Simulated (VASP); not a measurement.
# TeF (P4/mmm) in VASP: single point with PBE

Aim: the single point of TeF with PBE.

Program: VASP 6.6.1. These are calculated values, not measurements. Logs are shortened: lines on timing, memory, paths and dates and some standing lists are left out, and cuts for length are marked.

## Step 1: The cell of the first run

It takes space group P4/mmm (No. 123, tetragonal). The conventional cell has a = 3.919 Å, b = 3.919 Å, c = 6.260 Å, α = 90.00°, β = 90.00°, γ = 90.00°. Te (site symmetry 4/mmm) has 2 F at 1.62 Å within 2.2 Å. Within 2.0 Å of Te (site symmetry 4/mmm) lie 2 F at 1.51 Å. F (site symmetry 4mm) has 2 Te at 1.51 to 1.62 Å within 2.0 Å.

The cell was generated, and may not be a known phase.

## Step 2: Single point, PBE

Input file INCAR:

```
ALGO     = Normal         # electronic algorithm
EDIFF    = 1E-7           # SCF threshold, eV
ENCUT    = 520            # plane-wave cutoff, eV
GGA      = PE             # functional
ISIF     = 2              # what is computed and relaxed
ISMEAR   = 0              # smearing method
LASPH    = T              # aspherical terms in the spheres
LCHARG   = F              # write CHGCAR
LREAL    = F              # projectors in reciprocal space
LWAVE    = F              # write WAVECAR
NBANDS   = 21             # bands
NELM     = 100            # most SCF steps
PREC     = Accurate       # precision mode
SIGMA    = 0.1            # smearing width, eV
```

Input file KPOINTS:

```
k-points
0
Gamma
  4 4 4
```

Input file POSCAR:

```
TeF
1.0
    3.9187951200      0.0000000000      0.0000000000
    0.0000000000      3.9187951200      0.0000000000
    0.0000000000      0.0000000000      6.2598052900
Te F
2 2
Direct
    0.5000000000      0.5000000000      0.0000000000
    0.5000000000      0.5000000000      0.5000000000
    0.5000000000      0.5000000000      0.2591942000
    0.5000000000      0.5000000000      0.7408058000
```

Potentials or basis: VASP PAW PBE potentials, release 64 (Te, F).

Launch:

```bash
$ cat potpaw_PBE.64/Te/POTCAR potpaw_PBE.64/F/POTCAR > POTCAR
$ mpirun -np 1 vasp_std > vasp.out
```

OUTCAR:

```text
EDIFF = 1E-7
   ENCUT = 520
   GGA = PE
   ISIF = 2
   ISMEAR = 0
   LASPH = T
   LREAL = F
   NELM = 100
   PREC = Accurate

 ion  position               nearest neighbor table
   1  0.500  0.500  0.000-   3 1.62   4 1.62   2 3.13   2 3.13
   2  0.500  0.500  0.500-   3 1.51   4 1.51   1 3.13   1 3.13
   3  0.500  0.500  0.259-   2 1.51   1 1.62
   4  0.500  0.500  0.741-   2 1.51   1 1.62

  LATTYP: Found a simple tetragonal cell.
 ALAT       =     3.9187951200
 C/A-ratio  =     1.5973800871

  Lattice vectors:

 A1 = (   3.9187951200,   0.0000000000,   0.0000000000)
 A2 = (   0.0000000000,   3.9187951200,   0.0000000000)
 A3 = (   0.0000000000,   0.0000000000,   6.2598052900)

Analysis of symmetry for initial positions (statically):
=====================================================================
 Subroutine PRICEL returns:
 Original cell was already a primitive cell.

 Routine SETGRP: Setting up the symmetry group for a
 simple tetragonal supercell.

 Subroutine GETGRP returns: Found 16 space group operations
 (whereof 16 operations were pure point group operations)
 out of a pool of 16 trial point group operations.

The static configuration has the point symmetry D_4h.

Analysis of symmetry for dynamics (positions and initial velocities):
=====================================================================
 Subroutine PRICEL returns:
 Original cell was already a primitive cell.

 Routine SETGRP: Setting up the symmetry group for a
 simple tetragonal supercell.

 Subroutine GETGRP returns: Found 16 space group operations
 (whereof 16 operations were pure point group operations)
 out of a pool of 16 trial point group operations.

The dynamic configuration has the point symmetry D_4h.

 Subroutine INISYM returns: Found 16 space group operations
 (whereof 16 operations are pure point group operations),
 and found     1 'primitive' translations

----------------------------------------------------------------------------------------

                                     Primitive cell

  volume of cell :      96.1315

[... 77 lines left out ...]
   ISTART =      0    job   : 0-new  1-cont  2-samecut
   ICHARG =      2    charge: 1-file 2-atom 10-const
   ISPIN  =      1    spin polarized calculation?
   LNONCOLLINEAR =      F non collinear calculations
   LSORBIT =      F    spin-orbit coupling
   LASPH  =      T    aspherical Exc in radial PAW
   ENCUT  =  520.0 eV  38.22 Ry    6.18 a.u.   7.29  7.29 11.64*2*pi/ulx,y,z
   NELM   =    100;   NELMIN=  2; NELMDL= -5     # of ELM steps
   EDIFF  = 0.1E-06   stopping-criterion for ELM
   LREAL  =      F    real-space projection
   EDIFFG = 0.1E-05   stopping-criterion for IOM
   NSW    =      0    number of steps for IOM
   IBRION =     -1    ionic relax: 0-MD 1-quasi-New 2-CG
   NFREE  =      0    steps in history (QN), initial steepest desc. (CG)
   ISIF   =      2    stress and relaxation
   ISYM   =      2    0-nonsym 1-usesym 2-fastsym
   POTIM  = 0.5000    time-step for ionic-motion
   TEBEG  =    0.0;   TEEND  =   0.0 temperature during run
   PSTRESS=    0.0 pullay stress
   NELECT =      26.0000    total number of electrons
   NUPDOWN=      -1.0000    fix difference up-down
   EMIN   =  10.00;   EMAX   =-10.00  energy-range for DOS
   EFERMI =   0.00;   METHOD = LEGACY
   ISMEAR =     0;   SIGMA  =   0.10  broadening in eV -4-tet -1-fermi 0-gaus
   EFERMI_NEDOS =   21; number of points for ismear=-14 and -15
   IALGO  =     38    algorithm
   IMIX   =      4    mixing-type and parameters
     AMIX     =   0.40;   BMIX     =  1.00
     AMIX_MAG =   1.60;   BMIX_MAG =  1.00
  volume/ion in A,a.u.               =      24.03       162.18
  Fermi-wavevector in a.u.,A,eV,Ry     =   1.058711  2.000673 15.250339  1.120868
  Thomas-Fermi vector in A             =   2.194030
   LORBIT       =      0    0 simple, 1 ext, 2 COOP (PROOUT), +10 PAW based schemes
   GGA     = PE    functional components
   LHFCALC =     F    Hartree Fock is set to
   AEXX    =    0.0000 exact exchange contribution
   IVDW    =     0    specifies the selected vdW correction
   LEPSILON=     F    determine dielectric tensor
   LRPA    =     F    only Hartree local field effects (RPA)
 non-spin polarized calculation
 Gauss-broadening in eV      SIGMA  =   0.10
  energy-cutoff  :      520.00
  volume of cell :       96.13
 maximum number of plane-waves:      2610
 NGX is ok and might be reduce to    30

 number of electron      25.9999989 magnetization

 Free energy of the ion-electron system (eV)
  ---------------------------------------------------
  ext. energy  EPLUGINS =         0.00000000
  ---------------------------------------------------
  free energy    TOTEN  =        11.10259710 eV

  energy without entropy =       11.11536024  energy(sigma->0) =       11.10897867

 E-fermi :   4.5947     XC(G=0):  -8.2881

 val. band max:        4.5813812476   @ k =   0.5000   0.0000   0.0000
 cond. band min:       4.6373060117   @ k =   0.5000   0.2500   0.2500
 fundamental gap:      0.0559247642
 Fermi energy:         4.5946850664

 k-point     1 :       0.0000    0.0000    0.0000
  band No.  band energies     occupation
      1     -27.9971      2.00000
      2     -27.1693      2.00000
      3     -13.4318      2.00000
      4     -12.4490      2.00000
      5      -8.1171      2.00000
      6      -8.1171      2.00000
[... 421 lines left out ...]
     20      12.9089      0.00000
     21      12.9089      0.00000

------------------------ aborting loop because EDIFF is reached ----------------------------------------

  FORCE on cell =-STRESS in cart. coord.  units (eV):
  Direction    XX          YY          ZZ          XY          YZ          ZX
  --------------------------------------------------------------------------------------
  -------------------------------------------------------------------------------------
  Total       -1.4844552     -1.4844552    199.0476879      0.0000000      0.0000000      0.0000000
  in kB      -24.7406863    -24.7406863   3317.4300760      0.0000000      0.0000000      0.0000000
  external PRESSURE =    1089.3162344 kB  Pullay stress =       0.0000000 kB

 VOLUME and BASIS-vectors are now :
 -----------------------------------------------------------------------------
  energy-cutoff  :      520.00
  volume of cell :       96.13
      direct lattice vectors                 reciprocal lattice vectors
     3.918795120  0.000000000  0.000000000     0.255180475  0.000000000  0.000000000
     0.000000000  3.918795120  0.000000000     0.000000000  0.255180475  0.000000000
     0.000000000  0.000000000  6.259805290     0.000000000  0.000000000  0.159749378

 POSITION                                       TOTAL-FORCE (eV/Angst)
 -----------------------------------------------------------------------------------
      1.95940      1.95940      0.00000        -0.000000      0.000000      0.000000
      1.95940      1.95940      3.12990        -0.000000      0.000000      0.000000
      1.95940      1.95940      1.62251        -0.000000     -0.000000    -13.660254
      1.95940      1.95940      4.63730         0.000000     -0.000000     13.660254
 -----------------------------------------------------------------------------------
    total drift:                                0.000000      0.000000      0.000000

  FREE ENERGIE OF THE ION-ELECTRON SYSTEM (eV)
  ---------------------------------------------------
  free  energy   TOTEN  =        11.1025971040 eV

  energy  without entropy=       11.1153602406  energy(sigma->0) =       11.10897867
```

stdout:

```text
POSCAR found type information on POSCAR TeF
 POSCAR found :  2 types and       4 ions
 scaLAPACK will be used
 LDA part: xc-table for (Slater+PW92), standard interpolation
 POSCAR, INCAR and KPOINTS ok, starting setup
 FFT: planning ... GRIDC
 FFT: planning ... GRID_SOFT
 FFT: planning ... GRID
 WAVECAR not read
 entering main loop
```

Run time: 20 s. Hardware: 1 thread of Intel Xeon 8481C, shared host; peak memory 0.21 GiB.

Results:

| Item | Value |
| --- | --- |
| Free energy | 11.1026 eV |
| Pressure | 108.9 GPa |
| Largest force | 13.660 eV/Å |
| Band gap on the k mesh | zero (bands 13 and 14 overlap by 2.99 eV) |

Forces on the atoms (eV/Å):
```
Te    0.000   0.000   0.000
Te    0.000   0.000   0.000
F     0.000   0.000 -13.660
F     0.000   0.000  13.660
```

Stress tensor (GPa, compression positive):
```
 -2.47   0.00   0.00
  0.00  -2.47   0.00
  0.00   0.00 331.74
```

Caveat: the k points lie up to 0.40 Å⁻¹ apart, too coarse for converged energies and pressures of a metal; spin-orbit coupling is left out, which moves the levels of the heavy elements; this functional lacks dispersion, which binds layers or chains, so the pressure and a relaxed spacing across them are unreliable; forces of over 1 eV/Å act on the atoms, so gaps and moduli don't describe the material at rest.

The gap in the log of VASP goes by the Fermi energy; the results here count the filled bands.